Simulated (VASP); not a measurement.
# GaSb in VASP: further runs

Runs on GaSb. Level: PBE. Tasks: single point.

All numbers are computed with VASP 6.6.1; they aren't measurements. Logs are shortened: lines on timing, memory, paths and dates and some standing lists are left out, and cuts for length are marked.

### 1 The cell of the first run

The cell holds a repeated cell, 12 atoms: a = 4.394 Å, b = 4.394 Å, c = 21.527 Å, α = 90.00°, β = 90.00°, γ = 120.00°.

### 2 Single point, PBE

File INCAR:

```
SYSTEM = GaSb
ALGO = Normal ; EDIFF = 1E-6
ENCUT = 400 ; GGA = PE
GGA_COMPAT = .FALSE. ; ISIF = 2
ISMEAR = 0 ; LASPH = .TRUE.
LCHARG = .TRUE. ; LELF = .TRUE.
LREAL = .FALSE. ; LVHAR = .TRUE.
LWAVE = .FALSE. ; NBANDS = 66
NELM = 120 ; PREC = Accurate
SIGMA = 0.03
```

File KPOINTS:

```
k-points
0
G
  9 9 2
  0 0 0
```

File POSCAR:

```
GaSb
1.0
    4.3941958826      0.0000000293      0.0000000000
   -2.1970979667      3.8054852488      0.0000000000
    0.0000000000      0.0000000000     21.5270796838
Ga Sb
6 6
Direct
    0.0000000000      0.0000000000     -0.0000000786
    0.3333333333      0.6666666667      0.1666665881
    0.6666666667      0.3333333333      0.3333332547
    0.0000000000      0.0000000000      0.4999999214
    0.3333333333      0.6666666667      0.6666665881
    0.6666666667      0.3333333333      0.8333332547
    0.0000000000      0.0000000000      0.1249998939
    0.3333333333      0.6666666667      0.2916665605
    0.6666666667      0.3333333333      0.4583332272
    0.0000000000      0.0000000000      0.6249998939
    0.3333333333      0.6666666667      0.7916665605
    0.6666666667      0.3333333333      0.9583332272
```

Potentials or basis: VASP PAW PBE potentials, release 64 (Ga_d, Sb).

On the command line:

```sh
cat potpaw_PBE.64/Ga_d/POTCAR potpaw_PBE.64/Sb/POTCAR > POTCAR
mpirun -np 1 vasp_std > vasp.out
```

OUTCAR:

```text
SYSTEM = GaSb
   EDIFF = 1E-6
   ENCUT = 400
   GGA = PE
   ISIF = 2
   ISMEAR = 0
   LASPH = .TRUE.
   LREAL = .FALSE.
   NELM = 120
   PREC = Accurate

 ion  position               nearest neighbor table
   1  0.000  0.000  1.000-   7 2.69  12 2.69  12 2.69  12 2.69
   2  0.333  0.667  0.167-   8 2.69   7 2.69   7 2.69   7 2.69
   3  0.667  0.333  0.333-   9 2.69   8 2.69   8 2.69   8 2.69
   4  0.000  0.000  0.500-  10 2.69   9 2.69   9 2.69   9 2.69
   5  0.333  0.667  0.667-  11 2.69  10 2.69  10 2.69  10 2.69
   6  0.667  0.333  0.833-  12 2.69  11 2.69  11 2.69  11 2.69
   7  0.000  0.000  0.125-   1 2.69   2 2.69   2 2.69   2 2.69
   8  0.333  0.667  0.292-   2 2.69   3 2.69   3 2.69   3 2.69
   9  0.667  0.333  0.458-   3 2.69   4 2.69   4 2.69   4 2.69
  10  0.000  0.000  0.625-   4 2.69   5 2.69   5 2.69   5 2.69
  11  0.333  0.667  0.792-   5 2.69   6 2.69   6 2.69   6 2.69
  12  0.667  0.333  0.958-   6 2.69   1 2.69   1 2.69   1 2.69

  LATTYP: Found a hexagonal cell.
 ALAT       =     4.3941958826
 C/A-ratio  =     4.8989804412

  Lattice vectors:

 A1 = (   4.3941958826,   0.0000000293,   0.0000000000)
 A2 = (  -2.1970979667,   3.8054852488,   0.0000000000)
 A3 = (   0.0000000000,   0.0000000000,  21.5270796838)

Analysis of symmetry for initial positions (statically):
=====================================================================
 Subroutine PRICEL returns following result:

  LATTYP: Found a face centered cubic cell.
 ALAT       =     6.2143322217

  Lattice vectors:

 A1 = (   2.1970979495,  -1.2684950730,   3.5878466147)
 A2 = (  -0.0000000172,   2.5369901758,   3.5878466147)
 A3 = (  -2.1970979324,  -1.2684951027,   3.5878466125)

   6 primitive cells build up your supercell.

 Routine SETGRP: Setting up the symmetry group for a
 hexagonal supercell.

 Subroutine GETGRP returns: Found  6 space group operations
 (whereof  6 operations were pure point group operations)
 out of a pool of 24 trial point group operations.

The static configuration has the point symmetry C_3v.

Analysis of symmetry for dynamics (positions and initial velocities):
=====================================================================
 Subroutine PRICEL returns following result:

  LATTYP: Found a face centered cubic cell.
 ALAT       =     6.2143322217

  Lattice vectors:

 A1 = (   2.1970979495,  -1.2684950730,   3.5878466147)
 A2 = (  -0.0000000172,   2.5369901758,   3.5878466147)
 A3 = (  -2.1970979324,  -1.2684951027,   3.5878466125)

   6 primitive cells build up your supercell.

 Routine SETGRP: Setting up the symmetry group for a
 hexagonal supercell.

 Subroutine GETGRP returns: Found  6 space group operations
 (whereof  6 operations were pure point group operations)
 out of a pool of 24 trial point group operations.

The dynamic configuration has the point symmetry C_3v.

 Subroutine INISYM returns: Found  6 space group operations
 (whereof  6 operations are pure point group operations),
 and found     6 'primitive' translations

----------------------------------------------------------------------------------------

                                     Primitive cell

  volume of cell :      59.9961

  direct lattice vectors                    reciprocal lattice vectors
     2.197097950 -1.268495073  3.587846615     0.227572924 -0.131389287  0.092906239
    -0.000000017  2.536990176  3.587846615    -0.000000002  0.262778576  0.092906239
    -2.197097932 -1.268495103  3.587846613    -0.227572922 -0.131389290  0.092906239

  length of vectors
     4.394196454  4.394196455  4.394196453     0.278718764  0.278718764  0.278718764

  position of ions in fractional coordinates (direct lattice)
     0.999999843  0.999999843  0.999999843
     0.249999788  0.249999788  0.249999788

  ion indices of the primitive-cell ions
   primitive index   ion index
                 1           1
                 2           7

----------------------------------------------------------------------------------------

 KPOINTS: k-points

Automatic generation of k-mesh.
 Grid dimensions read from file:
 generate k-points for:    9    9    2

 Generating k-lattice:

  Cartesian coordinates                     Fractional coordinates (reciprocal lattice)
     0.025285880  0.014598810  0.000000000     0.111111111 -0.000000000  0.000000000
    -0.000000000  0.029197620  0.000000000     0.000000000  0.111111111  0.000000000
     0.000000000  0.000000000  0.023226560     0.000000000  0.000000000  0.500000000

  Length of vectors
     0.029197620  0.029197620  0.023226560

  Shift w.r.t. Gamma in fractional coordinates (k-lattice)
     0.000000000  0.000000000  0.000000000

 Subroutine IBZKPT returns following result:
 ===========================================

 Found     24 irreducible k-points:

 Following reciprocal coordinates:
            Coordinates               Weight
  0.000000  0.000000  0.000000      1.000000
  0.111111  0.000000  0.000000      6.000000
  0.222222  0.000000  0.000000      6.000000
  0.333333  0.000000  0.000000      6.000000
  0.444444  0.000000  0.000000      6.000000
  0.111111  0.111111  0.000000      6.000000
[... 16 lines left out ...]
  0.333333  0.222222  0.500000     12.000000
  0.333333  0.333333  0.500000      2.000000
   k-points           NKPTS =     24   k-points in BZ     NKDIM =     24   number of bands    NBANDS=     66
   number of dos      NEDOS =    301   number of ions     NIONS =     12
   total plane-waves  NPLWV = 126000
   dimension x,y,z NGX =    30 NGY =   30 NGZ =  140
   dimension x,y,z NGXF=    60 NGYF=   60 NGZF=  280
   ions per type =               6   6
   NGX,Y,Z   is equivalent  to a cutoff of  11.35, 11.35, 10.81 a.u.
   NGXF,Y,Z  is equivalent  to a cutoff of  22.70, 22.70, 21.62 a.u.
 SYSTEM =  GaSb
   PREC   = accura    normal or accurate (medium, high low for compatibility)
   ISTART =      0    job   : 0-new  1-cont  2-samecut
   ICHARG =      2    charge: 1-file 2-atom 10-const
   ISPIN  =      1    spin polarized calculation?
   LNONCOLLINEAR =      F non collinear calculations
   LSORBIT =      F    spin-orbit coupling
   LASPH  =      T    aspherical Exc in radial PAW
   ENCUT  =  400.0 eV  29.40 Ry    5.42 a.u.   7.17  7.17 35.11*2*pi/ulx,y,z
   NELM   =    120;   NELMIN=  2; NELMDL= -5     # of ELM steps
   EDIFF  = 0.1E-05   stopping-criterion for ELM
   LREAL  =      F    real-space projection
   EDIFFG = 0.1E-04   stopping-criterion for IOM
   NSW    =      0    number of steps for IOM
   IBRION =     -1    ionic relax: 0-MD 1-quasi-New 2-CG
   NFREE  =      0    steps in history (QN), initial steepest desc. (CG)
   ISIF   =      2    stress and relaxation
   ISYM   =      2    0-nonsym 1-usesym 2-fastsym
   POTIM  = 0.5000    time-step for ionic-motion
   TEBEG  =    0.0;   TEEND  =   0.0 temperature during run
   PSTRESS=    0.0 pullay stress
   NELECT =     108.0000    total number of electrons
   NUPDOWN=      -1.0000    fix difference up-down
   EMIN   =  10.00;   EMAX   =-10.00  energy-range for DOS
   EFERMI =   0.00;   METHOD = LEGACY
   ISMEAR =     0;   SIGMA  =   0.03  broadening in eV -4-tet -1-fermi 0-gaus
   EFERMI_NEDOS =   21; number of points for ismear=-14 and -15
   IALGO  =     38    algorithm
   IMIX   =      4    mixing-type and parameters
     AMIX     =   0.40;   BMIX     =  1.00
     AMIX_MAG =   1.60;   BMIX_MAG =  1.00
  volume/ion in A,a.u.               =      30.00       202.44
  Fermi-wavevector in a.u.,A,eV,Ry     =   1.095951  2.071048 16.342081  1.201109
  Thomas-Fermi vector in A             =   2.232284
   LORBIT       =      0    0 simple, 1 ext, 2 COOP (PROOUT), +10 PAW based schemes
   GGA     = PE    functional components
   LHFCALC =     F    Hartree Fock is set to
   AEXX    =    0.0000 exact exchange contribution
   IVDW    =     0    specifies the selected vdW correction
   LEPSILON=     F    determine dielectric tensor
   LRPA    =     F    only Hartree local field effects (RPA)
 non-spin polarized calculation
 Gauss-broadening in eV      SIGMA  =   0.03
  energy-cutoff  :      400.00
  volume of cell :      359.98
 maximum number of plane-waves:      6609
 NGX is ok and might be reduce to    30
   NGX = 15   NGY = 15   NGZ = 71

 number of electron     108.0000114 magnetization

 Free energy of the ion-electron system (eV)
  ---------------------------------------------------
  ext. energy  EPLUGINS =         0.00000000
  ---------------------------------------------------
  free energy    TOTEN  =       -44.22356482 eV

  energy without entropy =      -44.22327918  energy(sigma->0) =      -44.22342200

 E-fermi :   4.4114     XC(G=0):  -8.8859

 val. band max:        4.4025223643   @ k =   0.0000   0.0000   0.0000
 cond. band min:       4.7118235630   @ k =   0.0000   0.0000   0.0000
 fundamental gap:      0.3093011987
 Fermi energy:         4.4114285791

 k-point     1 :       0.0000    0.0000    0.0000
  band No.  band energies     occupation
      1     -10.5666      2.00000
      2     -10.5610      2.00000
      3     -10.5610      2.00000
      4     -10.5497      2.00000
      5     -10.5497      2.00000
      6     -10.5439      2.00000
[... 58 lines left out ...]
     65       7.7004      0.00000
     66       7.7004      0.00000

 k-point     2 :       0.1111    0.0000    0.0000
  band No.  band energies     occupation
      1     -10.5679      2.00000
      2     -10.5633      2.00000
      3     -10.5626      2.00000
      4     -10.5534      2.00000
      5     -10.5521      2.00000
      6     -10.5463      2.00000
[... 1507 lines left out ...]
     65       8.4263      0.00000
     66       8.4723      0.00000

 k-point    24 :       0.3333    0.3333    0.5000
  band No.  band energies     occupation
      1     -10.5733      2.00000
      2     -10.5733      2.00000
      3     -10.5733      2.00000
      4     -10.5733      2.00000
      5     -10.5733      2.00000
      6     -10.5733      2.00000
[... 58 lines left out ...]
     65       8.9001      0.00000
     66       8.9001      0.00000

------------------------ aborting loop because EDIFF is reached ----------------------------------------

  FORCE on cell =-STRESS in cart. coord.  units (eV):
  Direction    XX          YY          ZZ          XY          YZ          ZX
  --------------------------------------------------------------------------------------
  -------------------------------------------------------------------------------------
  Total       -0.1820519     -0.1820519     -0.2194890      0.0000000      0.0000000      0.0000000
  in kB       -0.8102728     -0.8102728     -0.9768971      0.0000000      0.0000000      0.0000000
  external PRESSURE =      -0.8658142 kB  Pullay stress =       0.0000000 kB

 VOLUME and BASIS-vectors are now :
 -----------------------------------------------------------------------------
  energy-cutoff  :      400.00
  volume of cell :      359.98
      direct lattice vectors                 reciprocal lattice vectors
     4.394195883  0.000000029  0.000000000     0.227572922  0.131389290  0.000000000
    -2.197097967  3.805485249  0.000000000    -0.000000002  0.262778576  0.000000000
     0.000000000  0.000000000 21.527079684     0.000000000  0.000000000  0.046453119

 POSITION                                       TOTAL-FORCE (eV/Angst)
 -----------------------------------------------------------------------------------
      0.00000      0.00000     21.52708         0.000000      0.000000     -0.002472
     -0.00000      2.53699      3.58784         0.000000      0.000000     -0.002472
      2.19710      1.26850      7.17569        -0.000000     -0.000000     -0.002472
      0.00000      0.00000     10.76354         0.000000      0.000000     -0.002472
     -0.00000      2.53699     14.35138        -0.000000     -0.000000     -0.002472
      2.19710      1.26850     17.93923         0.000000      0.000000     -0.002472
      0.00000      0.00000      2.69088        -0.000000     -0.000000      0.002472
     -0.00000      2.53699      6.27873        -0.000000     -0.000000      0.002472
      2.19710      1.26850      9.86658        -0.000000     -0.000000      0.002472
      0.00000      0.00000     13.45442        -0.000000     -0.000000      0.002472
     -0.00000      2.53699     17.04227         0.000000     -0.000000      0.002472
      2.19710      1.26850     20.63012         0.000000     -0.000000      0.002472
 -----------------------------------------------------------------------------------
    total drift:                                0.000000      0.000000     -0.000025

  FREE ENERGIE OF THE ION-ELECTRON SYSTEM (eV)
  ---------------------------------------------------
  free  energy   TOTEN  =       -44.2235648210 eV

  energy  without entropy=      -44.2232791840  energy(sigma->0) =      -44.22342200
```

Run time: 7.5 min. Hardware: 1 thread of Oxide Virtual Turin-like, shared host; peak memory 0.46 GiB.

Results:

| Item | Value |
| --- | --- |
| Free energy | -44.2236 eV |
| Pressure | -0.1 GPa |
| Band gap on the k mesh | zero (filled and empty bands touch) |

Forces in eV/Å, atoms in the order of the input:
```
Ga   0.000  0.000 -0.002
Ga   0.000  0.000 -0.002
Ga   0.000  0.000 -0.002
Ga   0.000  0.000 -0.002
Ga   0.000  0.000 -0.002
Ga   0.000  0.000 -0.002
Sb   0.000  0.000  0.002
Sb   0.000  0.000  0.002
Sb   0.000  0.000  0.002
Sb   0.000  0.000  0.002
Sb   0.000  0.000  0.002
Sb   0.000  0.000  0.002
```

Levels at points of the mesh, in eV from the Fermi level:
| k point | band 50 | band 51 | band 52 | band 53 | band 54 | band 55 | band 56 | band 57 | band 58 | band 59 |
| --- | --- | --- | --- | --- | --- | --- | --- | --- | --- | --- |
| (0.00, 0.00, 0.00) | -0.38 | -0.38 | -0.30 | -0.01 | -0.01 | -0.01 | 0.30 | 0.48 | 0.48 | 0.86 |
| (0.00, 0.00, 0.50) | -0.66 | -0.12 | -0.12 | -0.12 | -0.12 | 0.35 | 0.35 | 0.69 | 0.69 | 0.70 |

Caveat: spin-orbit coupling is left out, which moves the levels of the heavy elements.

### 3 Single point, PBE

File INCAR:

```
PREC = Accurate ; ENCUT = 400
EDIFF = 1E-6 ; ISMEAR = 0
SIGMA = 0.03 ; LREAL = F
LASPH = T ; NELM = 120
ALGO = Normal ; ISIF = 2
LWAVE = F ; LCHARG = F
GGA = PE ; NBANDS = 66
GGA_COMPAT = F
```

File KPOINTS:

```
regular mesh
0
Gamma
  9 9 2
```

File POSCAR:

```
GaSb
1.0
    4.3941958859      0.0000000000      0.0000000000
   -2.1970979937      3.8054852606      0.0000000000
    0.0000000000      0.0000000000     21.5270796838
Ga Sb
6 6
Direct
    0.0000000000      0.0000000000      0.0000000000
    0.3333330000      0.6666670000      0.1666666509
    0.6666670000      0.3333330000      0.3333332547
    0.0000000000      0.0000000000      0.4999999057
    0.3333330000      0.6666670000      0.6666665566
    0.6666670000      0.3333330000      0.8333331604
    0.0000000000      0.0000000000      0.1249999882
    0.3333330000      0.6666670000      0.2916665920
    0.6666670000      0.3333330000      0.4583332429
    0.0000000000      0.0000000000      0.6249998939
    0.3333330000      0.6666670000      0.7916664976
    0.6666670000      0.3333330000      0.9583331486
```

Potentials or basis: VASP PAW PBE potentials, release 64 (Ga_d, Sb).

On the command line:

```sh
cat potpaw_PBE.64/Ga_d/POTCAR potpaw_PBE.64/Sb/POTCAR > POTCAR
mpirun -np 1 vasp_std > vasp.out
```

Run time: 11 min. Hardware: 1 thread of Oxide Virtual Turin-like, shared host; peak memory 0.46 GiB.

Results (log left out):

| Item | Value |
| --- | --- |
| Free energy | -44.2236 eV |
| Pressure | -0.1 GPa |
| Band gap on the k mesh | zero (filled and empty bands touch) |

Forces in eV/Å, atoms in the order of the input:
```
Ga   0.000  0.000 -0.002
Ga   0.000  0.000 -0.002
Ga   0.000  0.000 -0.002
Ga   0.000  0.000 -0.002
Ga   0.000  0.000 -0.002
Ga   0.000  0.000 -0.002
Sb   0.000  0.000  0.002
Sb   0.000  0.000  0.002
Sb   0.000  0.000  0.002
Sb   0.000  0.000  0.002
Sb   0.000  0.000  0.002
Sb   0.000  0.000  0.002
```

Levels at points of the mesh, in eV from the Fermi level:
| k point | band 51 | band 52 | band 53 | band 54 | band 55 | band 56 | band 57 | band 58 |
| --- | --- | --- | --- | --- | --- | --- | --- | --- |
| (0.00, 0.00, 0.00) | -0.38 | -0.30 | -0.01 | -0.01 | -0.01 | 0.30 | 0.48 | 0.48 |
| (0.00, 0.00, 0.50) | -0.12 | -0.12 | -0.12 | -0.12 | 0.35 | 0.35 | 0.69 | 0.69 |

Caveat: spin-orbit coupling is left out, which moves the levels of the heavy elements.

The gap in the log of VASP goes by the Fermi energy; the results here count the filled bands.